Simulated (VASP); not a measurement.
# TiSi in VASP: single point with PBEsol

Aim: the single point of TiSi with PBEsol.

Program: VASP 6.6.1. These are calculated values, not measurements. Logs are shortened: lines on timing, memory, paths and dates and some standing lists are left out, and cuts for length are marked.

**1. The cell of the first run**

The typed cell holds 4 atoms: a = 3.606 Å, b = 3.793 Å, c = 4.132 Å, α = 90.00°, β = 90.00°, γ = 90.00°.

**2. Single point, PBEsol**

INCAR

```
SYSTEM = TiSi
  PREC = Accurate
  ENCUT = 500
  EDIFF = 1E-6
  ISMEAR = 0
  SIGMA = 0.15
  LREAL = .FALSE.
  LASPH = .TRUE.
  NELM = 120
  ALGO = Normal
  ISIF = 2
  LWAVE = .FALSE.
  LCHARG = .FALSE.
  GGA = PS
  NBANDS = 24
  GGA_COMPAT = .FALSE.
```

KPOINTS

```
regular mesh
0
G
  10 10 8
  0 0 0
```

POSCAR

```
TiSi
1.0
    0.0000000000      3.6056911693      0.0000000000
   -3.7931646537      0.0000000000      0.0000000000
    0.0000000000      0.0000000000      4.1319875704
Ti Si
2 2
Direct
    0.0227301443     -0.0128408913      0.0271807114
    0.4772698557      0.0128408913      0.5742881480
   -0.0259536715      0.4816137208      0.5063170790
    0.5259536715      0.5183862792      0.0952140616
```

Potentials or basis: VASP PAW PBE potentials, release 64 (Ti_sv, Si).

The run is started by

```sh
$ cat potpaw_PBE.64/Ti_sv/POTCAR potpaw_PBE.64/Si/POTCAR > POTCAR
$ mpirun -np 1 vasp_std > vasp.out
```

OUTCAR:

```text
SYSTEM = TiSi
   PREC = Accurate
   ENCUT = 500
   EDIFF = 1E-6
   ISMEAR = 0
   LREAL = .FALSE.
   LASPH = .TRUE.
   NELM = 120
   ISIF = 2
   GGA = PS

 ion  position               nearest neighbor table
   1  0.023  0.987  0.027-   2 2.49   4 2.54   4 2.56   4 2.71   2 2.72   4 2.73   3 2.73   3 2.76
                             2 2.79   3 2.86   3 2.89
   2  0.477  0.013  0.574-   1 2.49   3 2.54   3 2.56   3 2.71   1 2.72   3 2.73   4 2.73   4 2.76
                             1 2.79   4 2.86   4 2.89
   3  0.974  0.482  0.506-   4 2.35   2 2.54   2 2.56   4 2.62   2 2.71   2 2.73   1 2.73   1 2.76
                             1 2.86   1 2.89   4 2.92   4 3.15
   4  0.526  0.518  0.095-   3 2.35   1 2.54   1 2.56   3 2.62   1 2.71   1 2.73   2 2.73   2 2.76
                             2 2.86   2 2.89   3 2.92   3 3.15

  LATTYP: Found a simple orthorhombic cell.
 ALAT       =     3.6056911693
 B/A-ratio  =     1.0519937720
 C/A-ratio  =     1.1459626952

  Lattice vectors:

 A1 = (   0.0000000000,   3.6056911693,   0.0000000000)
 A2 = (  -3.7931646537,   0.0000000000,   0.0000000000)
 A3 = (   0.0000000000,   0.0000000000,   4.1319875704)

Analysis of symmetry for initial positions (statically):
=====================================================================
 Subroutine PRICEL returns:
 Original cell was already a primitive cell.

 Routine SETGRP: Setting up the symmetry group for a
 simple orthorhombic supercell.

 Subroutine GETGRP returns: Found  1 space group operations
 (whereof  1 operations were pure point group operations)
 out of a pool of  8 trial point group operations.

The static configuration has the point symmetry C_1 .

Analysis of symmetry for dynamics (positions and initial velocities):
=====================================================================
 Subroutine PRICEL returns:
 Original cell was already a primitive cell.

 Routine SETGRP: Setting up the symmetry group for a
 simple orthorhombic supercell.

 Subroutine GETGRP returns: Found  1 space group operations
 (whereof  1 operations were pure point group operations)
 out of a pool of  8 trial point group operations.

The dynamic configuration has the point symmetry C_1 .

 Subroutine INISYM returns: Found  1 space group operations
 (whereof  1 operations are pure point group operations),
 and found     1 'primitive' translations

----------------------------------------------------------------------------------------

                                     Primitive cell

  volume of cell :      56.5131

  direct lattice vectors                    reciprocal lattice vectors
     0.000000000  3.605691169  0.000000000     0.000000000  0.277339337  0.000000000
    -3.793164654  0.000000000  0.000000000    -0.263632110  0.000000000  0.000000000
     0.000000000  0.000000000  4.131987570     0.000000000  0.000000000  0.242014281

  length of vectors
     3.605691169  3.793164654  4.131987570     0.277339337  0.263632110  0.242014281

  position of ions in fractional coordinates (direct lattice)
     0.022730144  0.987159109  0.027180711
     0.477269856  0.012840891  0.574288148
     0.974046329  0.481613721  0.506317079
     0.525953671  0.518386279  0.095214062

  ion indices of the primitive-cell ions
   primitive index   ion index
                 1           1
                 2           2
                 3           3
                 4           4

----------------------------------------------------------------------------------------

 KPOINTS: regular mesh

Automatic generation of k-mesh.
 Grid dimensions read from file:
 generate k-points for:   10   10    8

 Generating k-lattice:

  Cartesian coordinates                     Fractional coordinates (reciprocal lattice)
     0.000000000  0.027733934  0.000000000     0.100000000  0.000000000  0.000000000
    -0.026363211  0.000000000  0.000000000     0.000000000  0.100000000  0.000000000
     0.000000000  0.000000000  0.030251785     0.000000000  0.000000000  0.125000000

  Length of vectors
     0.027733934  0.026363211  0.030251785

  Shift w.r.t. Gamma in fractional coordinates (k-lattice)
     0.000000000  0.000000000  0.000000000

 Subroutine IBZKPT returns following result:
 ===========================================

 Found    404 irreducible k-points:

 Following reciprocal coordinates:
            Coordinates               Weight
  0.000000  0.000000  0.000000      1.000000
  0.100000  0.000000  0.000000      2.000000
  0.200000  0.000000  0.000000      2.000000
  0.300000  0.000000  0.000000      2.000000
  0.400000  0.000000  0.000000      2.000000
  0.500000  0.000000  0.000000      1.000000
[... 16 lines left out ...]
  0.300000 -0.200000  0.000000      2.000000
  0.400000  0.200000  0.000000      2.000000
 [... further k-points ...]
   k-points           NKPTS =    404   k-points in BZ     NKDIM =    404   number of bands    NBANDS=     24
   number of dos      NEDOS =    301   number of ions     NIONS =      4
   total plane-waves  NPLWV =  23520
   dimension x,y,z NGX =    28 NGY =   28 NGZ =   30
   dimension x,y,z NGXF=    56 NGYF=   56 NGZF=   60
   ions per type =               2   2
   NGX,Y,Z   is equivalent  to a cutoff of  12.91, 12.27, 12.07 a.u.
   NGXF,Y,Z  is equivalent  to a cutoff of  25.82, 24.54, 24.14 a.u.
 SYSTEM =  TiSi
   PREC   = accura    normal or accurate (medium, high low for compatibility)
   ISTART =      0    job   : 0-new  1-cont  2-samecut
   ICHARG =      2    charge: 1-file 2-atom 10-const
   ISPIN  =      1    spin polarized calculation?
   LNONCOLLINEAR =      F non collinear calculations
   LSORBIT =      F    spin-orbit coupling
   LASPH  =      T    aspherical Exc in radial PAW
   ENCUT  =  500.0 eV  36.75 Ry    6.06 a.u.   6.57  6.92  7.53*2*pi/ulx,y,z
   NELM   =    120;   NELMIN=  2; NELMDL= -5     # of ELM steps
   EDIFF  = 0.1E-05   stopping-criterion for ELM
   LREAL  =      F    real-space projection
   EDIFFG = 0.1E-04   stopping-criterion for IOM
   NSW    =      0    number of steps for IOM
   IBRION =     -1    ionic relax: 0-MD 1-quasi-New 2-CG
   NFREE  =      0    steps in history (QN), initial steepest desc. (CG)
   ISIF   =      2    stress and relaxation
   ISYM   =      2    0-nonsym 1-usesym 2-fastsym
   POTIM  = 0.5000    time-step for ionic-motion
   TEBEG  =    0.0;   TEEND  =   0.0 temperature during run
   PSTRESS=    0.0 pullay stress
   NELECT =      32.0000    total number of electrons
   NUPDOWN=      -1.0000    fix difference up-down
   EMIN   =  10.00;   EMAX   =-10.00  energy-range for DOS
   EFERMI =   0.00;   METHOD = LEGACY
   ISMEAR =     0;   SIGMA  =   0.15  broadening in eV -4-tet -1-fermi 0-gaus
   EFERMI_NEDOS =   21; number of points for ismear=-14 and -15
   IALGO  =     38    algorithm
   IMIX   =      4    mixing-type and parameters
     AMIX     =   0.40;   BMIX     =  1.00
     AMIX_MAG =   1.60;   BMIX_MAG =  1.00
  volume/ion in A,a.u.               =      14.13        95.34
  Fermi-wavevector in a.u.,A,eV,Ry     =   1.354384  2.559414 24.957921  1.834355
  Thomas-Fermi vector in A             =   2.481560
   LORBIT       =      0    0 simple, 1 ext, 2 COOP (PROOUT), +10 PAW based schemes
   GGA     = PS    functional components
   LHFCALC =     F    Hartree Fock is set to
   AEXX    =    0.0000 exact exchange contribution
   IVDW    =     0    specifies the selected vdW correction
   LEPSILON=     F    determine dielectric tensor
   LRPA    =     F    only Hartree local field effects (RPA)
 non-spin polarized calculation
 Gauss-broadening in eV      SIGMA  =   0.15
  energy-cutoff  :      500.00
  volume of cell :       56.51
 maximum number of plane-waves:      1450
 NGX is ok and might be reduce to    28
   NGX = 13   NGY = 13   NGZ = 15

 number of electron      31.9999997 magnetization

 Free energy of the ion-electron system (eV)
  ---------------------------------------------------
  ext. energy  EPLUGINS =         0.00000000
  ---------------------------------------------------
  free energy    TOTEN  =       -30.16107925 eV

  energy without entropy =      -30.13278935  energy(sigma->0) =      -30.14693430

 E-fermi :  10.4854     XC(G=0): -11.9743

 val. band max:       10.4829723441   @ k =  -0.1000  -0.3000   0.3750
 cond. band min:      10.4860050766   @ k =   0.2000   0.0000   0.3750
 fundamental gap:      0.0030327325
 Fermi energy:        10.4854143991

 k-point     1 :       0.0000    0.0000    0.0000
  band No.  band energies     occupation
      1     -45.9151      2.00000
      2     -45.7062      2.00000
      3     -22.5615      2.00000
      4     -22.4435      2.00000
      5     -22.4002      2.00000
      6     -22.2593      2.00000
[... 16 lines left out ...]
     23      14.3176      0.00000
     24      14.5336      0.00000

 k-point     2 :       0.1000    0.0000    0.0000
  band No.  band energies     occupation
      1     -45.9106      2.00000
      2     -45.7102      2.00000
      3     -22.5538      2.00000
      4     -22.4396      2.00000
      5     -22.3938      2.00000
      6     -22.2629      2.00000
[... 16 lines left out ...]
     23      14.2815      0.00000
     24      14.5468      0.00000

 k-point     3 :       0.2000    0.0000    0.0000
  band No.  band energies     occupation
      1     -45.8980      2.00000
      2     -45.7215      2.00000
      3     -22.5334      2.00000
      4     -22.4279      2.00000
      5     -22.3740      2.00000
      6     -22.2731      2.00000
[... 16 lines left out ...]
     23      14.0733      0.00000
     24      14.7582      0.00000
[... 514 lines left out ...]
 k-point    23 :       0.3000   -0.2000    0.0000
  band No.  band energies     occupation
      1     -45.8790      2.00000
      2     -45.7378      2.00000
      3     -22.5063      2.00000
      4     -22.4241      2.00000
      5     -22.3398      2.00000
      6     -22.2991      2.00000
[... 16 lines left out ...]
     23      13.9330      0.00000
     24      14.6353      0.00000

 k-point    24 :       0.4000    0.2000    0.0000
  band No.  band energies     occupation
      1     -45.8600      2.00000
      2     -45.7555      2.00000
      3     -22.4840      2.00000
      4     -22.4036      2.00000
      5     -22.3175      2.00000
      6     -22.3015      2.00000
[... 16 lines left out ...]
     23      13.9536      0.00000
     24      14.4272      0.00000

 [... further k-points ...]

------------------------ aborting loop because EDIFF is reached ----------------------------------------

  FORCE on cell =-STRESS in cart. coord.  units (eV):
  Direction    XX          YY          ZZ          XY          YZ          ZX
  --------------------------------------------------------------------------------------
  -------------------------------------------------------------------------------------
  Total       -0.5923777      2.0247253      1.9773486     -0.0621144      0.3702730      0.6759409
  in kB      -16.7942274     57.4020591     56.0589032     -1.7609782     10.4974408     19.1632890
  external PRESSURE =      32.2222450 kB  Pullay stress =       0.0000000 kB

 VOLUME and BASIS-vectors are now :
 -----------------------------------------------------------------------------
  energy-cutoff  :      500.00
  volume of cell :       56.51
      direct lattice vectors                 reciprocal lattice vectors
     0.000000000  3.605691169  0.000000000     0.000000000  0.277339337  0.000000000
    -3.793164654  0.000000000  0.000000000    -0.263632110  0.000000000  0.000000000
     0.000000000  0.000000000  4.131987570     0.000000000  0.000000000  0.242014281

 POSITION                                       TOTAL-FORCE (eV/Angst)
 -----------------------------------------------------------------------------------
     -3.74446      0.08196      0.11231        -1.042538     -0.903639      1.175050
     -0.04871      1.72089      2.37295         1.042653      0.903614     -1.174457
     -1.82684      3.51211      2.09210        -0.936910      0.826237      0.923395
     -1.96632      1.89643      0.39342         0.936795     -0.826213     -0.923988
 -----------------------------------------------------------------------------------
    total drift:                                0.000011     -0.000019      0.000043

  FREE ENERGIE OF THE ION-ELECTRON SYSTEM (eV)
  ---------------------------------------------------
  free  energy   TOTEN  =       -30.1610792527 eV

  energy  without entropy=      -30.1327893550  energy(sigma->0) =      -30.14693430
```

It took 7.5 min on 1 thread of Oxide Virtual Turin-like, shared host; peak memory 0.47 GiB.

Results:

```
Free energy            : -30.1611 eV
Pressure               : 3.2 GPa
Largest force          : 1.812 eV/Å
Band gap on the k mesh : zero (bands 16 and 17 overlap by 1.12 eV)
```

Forces on the atoms (eV/Å):
```
Ti  -1.043 -0.904  1.175
Ti   1.043  0.904 -1.174
Si  -0.937  0.826  0.923
Si   0.937 -0.826 -0.924
```

Caveat: the stress differs along the axes, from -2 to 6 GPa; the PAW data sets were made with another functional, which shifts forces and pressure a little.
